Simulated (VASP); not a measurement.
# AlN (P6_3mc) in VASP: a series of runs

The runs below take AlN through single point, with PBE.

Everything below comes from runs of VASP 6.6.1. Logs are shortened: lines on timing, memory, paths and dates and some standing lists are left out, and cuts for length are marked.

**1. The cell of the first run**

The structure is hexagonal, space group P6_3mc (No. 186). The conventional cell has a = 3.144 Å, b = 3.144 Å, c = 5.046 Å, α = 90.00°, β = 90.00°, γ = 120.00°. N (site symmetry 3m) has 4 Al at 1.91 to 1.92 Å within 2.5 Å. Within 2.5 Å of Al (site symmetry 3m) lie 4 N at 1.91 to 1.92 Å.

**2. Single point, PBE**

Contents of INCAR:

```
PREC = Accurate
ENCUT = 600
EDIFF = 1E-6
ISMEAR = -1
SIGMA = 0.05
LREAL = False
LASPH = True
NELM = 120
ALGO = Normal
ISIF = 2
LWAVE = False
LCHARG = True
GGA = PE
LELF = True
LVHAR = True
NBANDS = 16
GGA_COMPAT = False
```

Contents of KPOINTS:

```
Automatic mesh
0
Gamma
  7 7 4
```

Contents of POSCAR:

```
AlN
1.0
    3.1439983200      0.0000000000      0.0000000000
   -1.5719991600      2.7227824200      0.0000000000
    0.0000000000      0.0000000000      5.0460000000
N Al
2 2
Direct
    0.6666666700      0.3333333300      0.3810000000
    0.3333333300      0.6666666700      0.8810000000
    0.6666666700      0.3333333300      0.0000000000
    0.3333333300      0.6666666700      0.5000000000
```

Potentials or basis: VASP PAW PBE potentials, release 64 (N, Al).

Started as:

```console
$ cat potpaw_PBE.64/N/POTCAR potpaw_PBE.64/Al/POTCAR > POTCAR
$ mpirun -np 1 vasp_std > vasp.out
```

OUTCAR:

```text
PREC = Accurate
   ENCUT = 600
   EDIFF = 1E-6
   ISMEAR = -1
   LREAL = False
   LASPH = True
   NELM = 120
   ISIF = 2
   GGA = PE

 ion  position               nearest neighbor table
   1  0.667  0.333  0.381-   4 1.91   4 1.91   4 1.91   3 1.92
   2  0.333  0.667  0.881-   3 1.91   3 1.91   3 1.91   4 1.92
   3  0.667  0.333  0.000-   2 1.91   2 1.91   2 1.91   1 1.92   4 3.11   4 3.11   4 3.11   4 3.11
                             4 3.11   4 3.11
   4  0.333  0.667  0.500-   1 1.91   1 1.91   1 1.91   2 1.92   3 3.11   3 3.11   3 3.11   3 3.11
                             3 3.11   3 3.11

  LATTYP: Found a hexagonal cell.
 ALAT       =     3.1439983200
 C/A-ratio  =     1.6049626897

  Lattice vectors:

 A1 = (   3.1439983200,   0.0000000000,   0.0000000000)
 A2 = (  -1.5719991600,   2.7227824200,   0.0000000000)
 A3 = (   0.0000000000,   0.0000000000,   5.0460000000)

Analysis of symmetry for initial positions (statically):
=====================================================================
 Subroutine PRICEL returns:
 Original cell was already a primitive cell.

 Routine SETGRP: Setting up the symmetry group for a
 hexagonal supercell.

 Subroutine GETGRP returns: Found 12 space group operations
 (whereof  6 operations were pure point group operations)
 out of a pool of 24 trial point group operations.

The static configuration has the point symmetry C_3v.
 The point group associated with its full space group is C_6v.

Analysis of symmetry for dynamics (positions and initial velocities):
=====================================================================
 Subroutine PRICEL returns:
 Original cell was already a primitive cell.

 Routine SETGRP: Setting up the symmetry group for a
 hexagonal supercell.

 Subroutine GETGRP returns: Found 12 space group operations
 (whereof  6 operations were pure point group operations)
 out of a pool of 24 trial point group operations.

The dynamic configuration has the point symmetry C_3v.
 The point group associated with its full space group is C_6v.

 Subroutine INISYM returns: Found 12 space group operations
 (whereof  6 operations are pure point group operations),
 and found     1 'primitive' translations

----------------------------------------------------------------------------------------

                                     Primitive cell

[... 93 lines left out ...]
   EDIFF  = 0.1E-05   stopping-criterion for ELM
   LREAL  =      F    real-space projection
   EDIFFG = 0.1E-04   stopping-criterion for IOM
   NSW    =      0    number of steps for IOM
   IBRION =     -1    ionic relax: 0-MD 1-quasi-New 2-CG
   NFREE  =      0    steps in history (QN), initial steepest desc. (CG)
   ISIF   =      2    stress and relaxation
   ISYM   =      2    0-nonsym 1-usesym 2-fastsym
   POTIM  = 0.5000    time-step for ionic-motion
   TEBEG  =    0.0;   TEEND  =   0.0 temperature during run
   PSTRESS=    0.0 pullay stress
   NELECT =      16.0000    total number of electrons
   NUPDOWN=      -1.0000    fix difference up-down
   EMIN   =  10.00;   EMAX   =-10.00  energy-range for DOS
   EFERMI =   0.00;   METHOD = LEGACY
   ISMEAR =    -1;   SIGMA  =   0.05  broadening in eV -4-tet -1-fermi 0-gaus
   EFERMI_NEDOS =   21; number of points for ismear=-14 and -15
   IALGO  =     38    algorithm
   IMIX   =      4    mixing-type and parameters
     AMIX     =   0.40;   BMIX     =  1.00
     AMIX_MAG =   1.60;   BMIX_MAG =  1.00
  volume/ion in A,a.u.               =      10.80        72.88
  Fermi-wavevector in a.u.,A,eV,Ry     =   1.175711  2.221772 18.807291  1.382297
  Thomas-Fermi vector in A             =   2.312087
   LORBIT       =      0    0 simple, 1 ext, 2 COOP (PROOUT), +10 PAW based schemes
   GGA     = PE    functional components
   LHFCALC =     F    Hartree Fock is set to
   AEXX    =    0.0000 exact exchange contribution
   IVDW    =     0    specifies the selected vdW correction
   LEPSILON=     F    determine dielectric tensor
   LRPA    =     F    only Hartree local field effects (RPA)
 non-spin polarized calculation
  energy-cutoff  :      600.00
  volume of cell :       43.20
 maximum number of plane-waves:      1466
 NGX is ok and might be reduce to    28

 number of electron      15.9999999 magnetization

 Free energy of the ion-electron system (eV)
  ---------------------------------------------------
  ext. energy  EPLUGINS =         0.00000000
  ---------------------------------------------------
  free energy    TOTEN  =       -29.77725118 eV

  energy without entropy =      -29.77725118  energy(sigma->0) =      -29.77725118

 E-fermi :   6.8674     XC(G=0): -10.7651

 val. band max:        5.8171962995   @ k =   0.0000   0.0000   0.0000
 cond. band min:       9.7465269119   @ k =   0.0000   0.0000   0.0000
 fundamental gap:      3.9293306124
 Fermi energy:         6.8674355415

 k-point     1 :       0.0000    0.0000    0.0000
  band No.  band energies     occupation
      1      -9.1543      2.00000
      2      -7.1193      2.00000
      3      -0.0196      2.00000
      4       4.9984      2.00000
      5       4.9984      2.00000
      6       5.6345      2.00000
[... 433 lines left out ...]
      3       0.9740      2.00000
      4       0.9740      2.00000
      5       2.4613      2.00000
      6       2.4613      2.00000
[... 8 lines left out ...]
     15      19.1068      0.00000
     16      19.1068      0.00000

------------------------ aborting loop because EDIFF is reached ----------------------------------------

  FORCE on cell =-STRESS in cart. coord.  units (eV):
  Direction    XX          YY          ZZ          XY          YZ          ZX
  --------------------------------------------------------------------------------------
  -------------------------------------------------------------------------------------
  Total       -0.8340909     -0.8340909     -0.8077519      0.0000000      0.0000000      0.0000000
  in kB      -30.9372347    -30.9372349    -29.9602965      0.0000000      0.0000000      0.0000000
  external PRESSURE =     -30.6115887 kB  Pullay stress =       0.0000000 kB

 VOLUME and BASIS-vectors are now :
 -----------------------------------------------------------------------------
  energy-cutoff  :      600.00
  volume of cell :       43.20
      direct lattice vectors                 reciprocal lattice vectors
     3.143998320  0.000000000  0.000000000     0.318066328  0.183635680  0.000000000
    -1.571999160  2.722782420  0.000000000     0.000000000  0.367271359  0.000000000
     0.000000000  0.000000000  5.046000000     0.000000000  0.000000000  0.198176774

 POSITION                                       TOTAL-FORCE (eV/Angst)
 -----------------------------------------------------------------------------------
      1.57200      0.90759      1.92253         0.000000      0.000000      0.014384
     -0.00000      1.81519      4.44553        -0.000000     -0.000000      0.014384
      1.57200      0.90759      0.00000         0.000000      0.000000     -0.014384
     -0.00000      1.81519      2.52300        -0.000000     -0.000000     -0.014384
 -----------------------------------------------------------------------------------
    total drift:                               -0.000009      0.000005      0.000281

  FREE ENERGIE OF THE ION-ELECTRON SYSTEM (eV)
  ---------------------------------------------------
  free  energy   TOTEN  =       -29.7772511791 eV

  energy  without entropy=      -29.7772511791  energy(sigma->0) =      -29.77725118
```

Wall time 23 s (1 thread of Intel Xeon 8481C, shared host); peak memory 0.18 GiB.

What came out:

| Quantity | Value |
| --- | --- |
| Free energy | -29.7773 eV |
| Pressure | -3.1 GPa |
| Largest force | 0.014 eV/Å |
| Band gap on the k mesh | 3.93 eV |

Forces on the atoms (eV/Å):
```
N    0.000  0.000  0.014
N    0.000  0.000  0.014
Al   0.000  0.000 -0.014
Al   0.000  0.000 -0.014
```

Caveat: the cell stands under tension.

**3. Single point, PBE**

Contents of INCAR:

```
SYSTEM = AlN
PREC = Accurate ; ENCUT = 600
EDIFF = 1E-6 ; ISMEAR = -1
SIGMA = 0.15 ; LREAL = .FALSE.
LASPH = .TRUE. ; NELM = 120
ALGO = Normal ; ISIF = 2
LWAVE = .FALSE. ; LCHARG = .FALSE.
GGA = PE ; NBANDS = 16
GGA_COMPAT = .FALSE.
```

Contents of KPOINTS:

```
regular mesh
0
G
  7 7 4
  0 0 0
```

POSCAR is that of step 2.

Potentials or basis: VASP PAW PBE potentials, release 64 (N, Al).

Started as:

```console
$ cat potpaw_PBE.64/N/POTCAR potpaw_PBE.64/Al/POTCAR > POTCAR
$ mpirun -np 1 vasp_std > vasp.out
```

Wall time 20 s (1 thread of Intel Xeon 8481C, shared host); peak memory 0.18 GiB.

The run converged. Its results:

- Free energy: -29.7773 eV
- Pressure: -3.1 GPa
- Largest force: 0.014 eV/Å
- Band gap on the k mesh: 3.93 eV

Forces on the atoms (eV/Å):
```
N    0.000  0.000  0.014
N    0.000  0.000  0.014
Al   0.000  0.000 -0.014
Al   0.000  0.000 -0.014
```

Stress tensor (GPa, compression positive):
```
-3.09  0.00  0.00
 0.00 -3.09  0.00
 0.00  0.00 -3.00
```

Levels at points of the mesh, in eV from the valence-band top:
```csv
k point,band 4,band 5,band 6,band 7,band 8,band 9,band 10,band 11,band 12,band 13
"(0.00, 0.00, 0.00)",-0.82,-0.82,-0.18,-0.18,0.00,3.93,6.41,10.34,10.95,10.95
"(0.00, 0.00, 0.50)",-3.27,-0.51,-0.51,-0.51,-0.51,6.20,6.20,10.06,10.06,11.26
```

Caveat: the cell stands under tension.
